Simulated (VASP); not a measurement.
# Al in VASP: single point with PBE+D3(BJ)

Aim: the single point of Al with PBE+D3(BJ).

All numbers are computed with VASP 6.6.1; they aren't measurements. Logs are shortened: lines on timing, memory, paths and dates and some standing lists are left out, and cuts for length are marked.

## 1. The cell of the first run

The cell holds a slab with vacuum, 4 atoms: a = 2.902 Å, b = 2.902 Å, c = 29.430 Å, α = 90.00°, β = 90.00°, γ = 120.00°.

## 2. Single point, PBE+D3(BJ)

Contents of INCAR:

```
PREC = Accurate ; ENCUT = 400
EDIFF = 1E-6 ; ISMEAR = 1
SIGMA = 0.1 ; LREAL = False
LASPH = True ; NELM = 120
ALGO = Normal ; ISIF = 2
LWAVE = False ; LCHARG = False
LDIPOL = True ; IDIPOL = 3
DIPOL = 0.5 0.5 0.681 ; GGA = PE
IVDW = 12 ; NBANDS = 14
GGA_COMPAT = False ; NELMDL = -8
```

Contents of KPOINTS:

```
regular mesh
0
Gamma
  15 15 1
```

Contents of POSCAR:

```
Al
1.0
    1.4511908816      2.5135363384      0.0000000000
   -2.9023817632      0.0000000000      0.0000000000
    0.0000000000      0.0000000000     29.4300269830
Al
4
Direct
    0.6666666667      0.3333333333      0.5659715907
    0.3333333333      0.6666666667      0.6433900325
    0.0000000000      0.0000000000      0.7187609706
    0.6666666667      0.3333333333      0.7963865459
```

Potentials or basis: VASP PAW PBE potentials, release 64 (Al).

Started as:

```console
cat potpaw_PBE.64/Al/POTCAR > POTCAR
mpirun -np 1 vasp_std > vasp.out
```

OUTCAR:

```text
PREC = Accurate
   ENCUT = 400
   EDIFF = 1E-6
   ISMEAR = 1
   LREAL = False
   LASPH = True
   NELM = 120
   ISIF = 2
   GGA = PE
   IVDW = 12
   NELMDL = -8
 IVDW          = 12

 ion  position               nearest neighbor table
   1  0.667  0.333  0.566-   2 2.83   2 2.83   2 2.83
   2  0.333  0.667  0.643-   3 2.78   3 2.78   3 2.78   1 2.83   1 2.83   1 2.83
   3  0.000  0.000  0.719-   2 2.78   2 2.78   2 2.78   4 2.83   4 2.83   4 2.83
   4  0.667  0.333  0.796-   3 2.83   3 2.83   3 2.83

  LATTYP: Found a hexagonal cell.
 ALAT       =     2.9023817632
 C/A-ratio  =    10.1399572435

  Lattice vectors:

 A1 = (   1.4511908816,   2.5135363384,   0.0000000000)
 A2 = (  -2.9023817632,   0.0000000000,   0.0000000000)
 A3 = (   0.0000000000,   0.0000000000,  29.4300269830)

Analysis of symmetry for initial positions (statically):
=====================================================================
 Subroutine PRICEL returns:
 Original cell was already a primitive cell.

 Routine SETGRP: Setting up the symmetry group for a
 hexagonal supercell.

 Subroutine GETGRP returns: Found  6 space group operations
 (whereof  6 operations were pure point group operations)
 out of a pool of 24 trial point group operations.

The static configuration has the point symmetry C_3v.

Analysis of symmetry for dynamics (positions and initial velocities):
=====================================================================
 Subroutine PRICEL returns:
 Original cell was already a primitive cell.

 Routine SETGRP: Setting up the symmetry group for a
 hexagonal supercell.

 Subroutine GETGRP returns: Found  6 space group operations
 (whereof  6 operations were pure point group operations)
 out of a pool of 24 trial point group operations.

The dynamic configuration has the point symmetry C_3v.

 Subroutine INISYM returns: Found  6 space group operations
 (whereof  6 operations are pure point group operations),
 and found     1 'primitive' translations

----------------------------------------------------------------------------------------

                                     Primitive cell

  volume of cell :     214.6992

  direct lattice vectors                    reciprocal lattice vectors
     1.451190882  2.513536338  0.000000000     0.000000000  0.397845850  0.000000000
    -2.902381763  0.000000000  0.000000000    -0.344544613  0.198922925  0.000000000
     0.000000000  0.000000000 29.430026983     0.000000000  0.000000000  0.033978902

  length of vectors
     2.902381763  2.902381763 29.430026983     0.397845850  0.397845850  0.033978902

  position of ions in fractional coordinates (direct lattice)
     0.666666667  0.333333333  0.565971591
     0.333333333  0.666666667  0.643390033
     0.000000000  0.000000000  0.718760971
     0.666666667  0.333333333  0.796386546

  ion indices of the primitive-cell ions
   primitive index   ion index
                 1           1
                 2           2
                 3           3
                 4           4

----------------------------------------------------------------------------------------

 KPOINTS: regular mesh

Automatic generation of k-mesh.
 Grid dimensions read from file:
 generate k-points for:   15   15    1

 Generating k-lattice:

  Cartesian coordinates                     Fractional coordinates (reciprocal lattice)
     0.000000000  0.026523057  0.000000000     0.066666667  0.000000000  0.000000000
    -0.022969641  0.013261528  0.000000000     0.000000000  0.066666667  0.000000000
     0.000000000  0.000000000  0.033978902     0.000000000  0.000000000  1.000000000

  Length of vectors
     0.026523057  0.026523057  0.033978902

  Shift w.r.t. Gamma in fractional coordinates (k-lattice)
     0.000000000  0.000000000  0.000000000

 Subroutine IBZKPT returns following result:
 ===========================================

 Found     27 irreducible k-points:

 Following reciprocal coordinates:
            Coordinates               Weight
  0.000000  0.000000  0.000000      1.000000
  0.066667  0.000000  0.000000      6.000000
  0.133333  0.000000  0.000000      6.000000
  0.200000  0.000000  0.000000      6.000000
  0.266667  0.000000  0.000000      6.000000
  0.333333  0.000000  0.000000      6.000000
[... 16 lines left out ...]
  0.333333  0.200000  0.000000     12.000000
  0.400000  0.200000  0.000000      6.000000
 [... further k-points ...]
   k-points           NKPTS =     27   k-points in BZ     NKDIM =     27   number of bands    NBANDS=     14
   number of dos      NEDOS =    301   number of ions     NIONS =      4
   total plane-waves  NPLWV =  76800
   dimension x,y,z NGX =    20 NGY =   20 NGZ =  192
   dimension x,y,z NGXF=    40 NGYF=   40 NGZF=  384
   ions per type =               4
   NGX,Y,Z   is equivalent  to a cutoff of  11.46, 11.46, 10.85 a.u.
   NGXF,Y,Z  is equivalent  to a cutoff of  22.91, 22.91, 21.69 a.u.
 SYSTEM =  unknown system
   PREC   = accura    normal or accurate (medium, high low for compatibility)
   ISTART =      0    job   : 0-new  1-cont  2-samecut
   ICHARG =      2    charge: 1-file 2-atom 10-const
   ISPIN  =      1    spin polarized calculation?
   LNONCOLLINEAR =      F non collinear calculations
   LSORBIT =      F    spin-orbit coupling
   LASPH  =      T    aspherical Exc in radial PAW
   ENCUT  =  400.0 eV  29.40 Ry    5.42 a.u.   4.73  4.73 47.99*2*pi/ulx,y,z
   NELM   =    120;   NELMIN=  2; NELMDL= -8     # of ELM steps
   EDIFF  = 0.1E-05   stopping-criterion for ELM
   LREAL  =      F    real-space projection
   EDIFFG = 0.1E-04   stopping-criterion for IOM
   NSW    =      0    number of steps for IOM
   IBRION =     -1    ionic relax: 0-MD 1-quasi-New 2-CG
   NFREE  =      0    steps in history (QN), initial steepest desc. (CG)
   ISIF   =      2    stress and relaxation
   ISYM   =      2    0-nonsym 1-usesym 2-fastsym
   POTIM  = 0.5000    time-step for ionic-motion
   TEBEG  =    0.0;   TEEND  =   0.0 temperature during run
   PSTRESS=    0.0 pullay stress
   NELECT =      12.0000    total number of electrons
   NUPDOWN=      -1.0000    fix difference up-down
   EMIN   =  10.00;   EMAX   =-10.00  energy-range for DOS
   EFERMI =   0.00;   METHOD = LEGACY
   ISMEAR =     1;   SIGMA  =   0.10  broadening in eV -4-tet -1-fermi 0-gaus
   EFERMI_NEDOS =   21; number of points for ismear=-14 and -15
   IALGO  =     38    algorithm
   IMIX   =      4    mixing-type and parameters
     AMIX     =   0.40;   BMIX     =  1.00
     AMIX_MAG =   1.60;   BMIX_MAG =  1.00
  volume/ion in A,a.u.               =      53.67       362.22
  Fermi-wavevector in a.u.,A,eV,Ry     =   0.625929  1.182834  5.330589  0.391787
  Thomas-Fermi vector in A             =   1.687005
   LORBIT       =      0    0 simple, 1 ext, 2 COOP (PROOUT), +10 PAW based schemes
   GGA     = PE    functional components
   LHFCALC =     F    Hartree Fock is set to
   AEXX    =    0.0000 exact exchange contribution
   IVDW    =    12    specifies the selected vdW correction
   LEPSILON=     F    determine dielectric tensor
   LRPA    =     F    only Hartree local field effects (RPA)
 non-spin polarized calculation
 Methfessel and Paxton  Order N= 1 SIGMA  =   0.10
  energy-cutoff  :      400.00
  volume of cell :      214.70
 maximum number of plane-waves:      3935
 NGX is ok and might be reduce to    20

 dipolmoment           0.000000      0.000000      0.000039 electrons x Angstroem

 number of electron      12.0000000 magnetization

 dipolmoment           0.000000      0.000000     -0.000118 electrons x Angstroem

 Free energy of the ion-electron system (eV)
  ---------------------------------------------------
  ext. energy  EPLUGINS =         0.00000000
  ---------------------------------------------------
  free energy    TOTEN  =       -14.17410196 eV

  energy without entropy =      -14.17176170  energy(sigma->0) =      -14.17332187

 E-fermi :  -0.2276     XC(G=0):  -3.7862

 val. band max:       -0.2304757138   @ k =   0.0667   0.0000   0.0000
 cond. band min:      -0.2124922376   @ k =   0.2667   0.2000   0.0000
 fundamental gap:      0.0179834762
 Fermi energy:        -0.2276257032

 k-point     1 :       0.0000    0.0000    0.0000
  band No.  band energies     occupation
      1     -11.0418      2.00000
      2      -9.8505      2.00000
      3      -8.1793      2.00000
      4      -5.7658      2.00000
      5      -3.3832      2.00000
      6      -0.3272      2.04944
      7       2.1406      0.00000
      8       3.3699      0.00000
      9       3.6882      0.00000
     10       4.3104      0.00000
     11       4.4258      0.00000
     12       5.7190      0.00000
     13       5.7999      0.00000
     14       7.6001      0.00000

 k-point     2 :       0.0667    0.0000    0.0000
  band No.  band energies     occupation
      1     -10.9380      2.00000
      2      -9.7472      2.00000
      3      -8.0769      2.00000
      4      -5.6635      2.00000
      5      -3.2859      2.00000
      6      -0.2305      1.04822
      7       2.2377      0.00000
      8       3.4722      0.00000
      9       3.7929      0.00000
     10       4.4114      0.00000
     11       4.5286      0.00000
     12       5.8179      0.00000
     13       5.8951      0.00000
     14       7.6539      0.00000
[... 343 lines left out ...]
      1      -6.0405      2.00000
      2      -4.8836      2.00000
      3      -3.2994      2.00000
      4      -3.0813      2.00000
      5      -1.9398      2.00000
      6      -0.8718      2.00000
      7      -0.2929      1.88469
      8      -0.0768     -0.05455
      9       1.0663     -0.00000
     10       1.5003     -0.00000
     11       2.2284      0.00000
     12       2.8261      0.00000
     13       4.3128      0.00000
     14       4.6130      0.00000

 k-point    24 :       0.4000    0.2000    0.0000
  band No.  band energies     occupation
      1      -4.6615      2.00000
      2      -4.6303      2.00000
      3      -3.5251      2.00000
      4      -3.5137      2.00000
      5      -2.1181      2.00000
      6      -1.5564      2.00000
      7      -0.3656      2.06497
      8       0.2046     -0.00000
      9       0.8754     -0.00000
     10       1.2839     -0.00000
     11       2.5235      0.00000
     12       2.7566      0.00000
     13       3.0525      0.00000
     14       4.8976      0.00000

 [... further k-points ...]

------------------------ aborting loop because EDIFF is reached ----------------------------------------

 vacuum level on the upper side and lower side of the slab       (xc-potential included)        -0.144        -0.140

 Edisp (eV)   -1.00543

 E8    (eV) :    -0.4660

  FORCE on cell =-STRESS in cart. coord.  units (eV):
  Direction    XX          YY          ZZ          XY          YZ          ZX
  --------------------------------------------------------------------------------------
  -------------------------------------------------------------------------------------
  Total      -2.58728    -2.58728    -0.10636     0.00000     0.00000     0.00000
  in kB     -19.30739   -19.30739    -0.79369     0.00000     0.00000     0.00000
  external pressure =      -13.14 kB  Pullay stress =        0.00 kB

 VOLUME and BASIS-vectors are now :
 -----------------------------------------------------------------------------
  energy-cutoff  :      400.00
  volume of cell :      214.70
      direct lattice vectors                 reciprocal lattice vectors
     1.451190882  2.513536338  0.000000000     0.000000000  0.397845850  0.000000000
    -2.902381763  0.000000000  0.000000000    -0.344544613  0.198922925  0.000000000
     0.000000000  0.000000000 29.430026983     0.000000000  0.000000000  0.033978902

 POSITION                                       TOTAL-FORCE (eV/Angst)
 -----------------------------------------------------------------------------------
      0.00000      1.67569     16.65656         0.000000      0.000000      0.025732
     -1.45119      0.83785     18.93499        -0.000000     -0.000000     -0.054751
      0.00000      0.00000     21.15315         0.000000      0.000000      0.073471
      0.00000      1.67569     23.43768         0.000000      0.000000     -0.044452
 -----------------------------------------------------------------------------------
    total drift:                                0.000000      0.000000      0.000022

  FREE ENERGIE OF THE ION-ELECTRON SYSTEM (eV)
  ---------------------------------------------------
  free  energy   TOTEN  =       -15.1795302700 eV

  energy  without entropy=      -15.1771900061  energy(sigma->0) =      -15.17875018

 vacuum level on the upper side and lower side of the slab         3.577         3.580
```

Run time: 2.1 min. Hardware: 1 thread of Intel Xeon (Emerald Rapids), shared host; peak memory 0.27 GiB.

What came out:

```yaml
Free_energy: -15.1795 eV
Largest_force: 0.073 eV/Å
Band_gap_on_the_k_mesh: zero (bands 6 and 7 overlap by 1.93 eV)
Dispersion_energy_per_atom: -0.251 eV
```

Forces on the atoms (eV/Å):
```
Al   0.000  0.000  0.026
Al   0.000  0.000 -0.055
Al   0.000  0.000  0.073
Al   0.000  0.000 -0.044
```
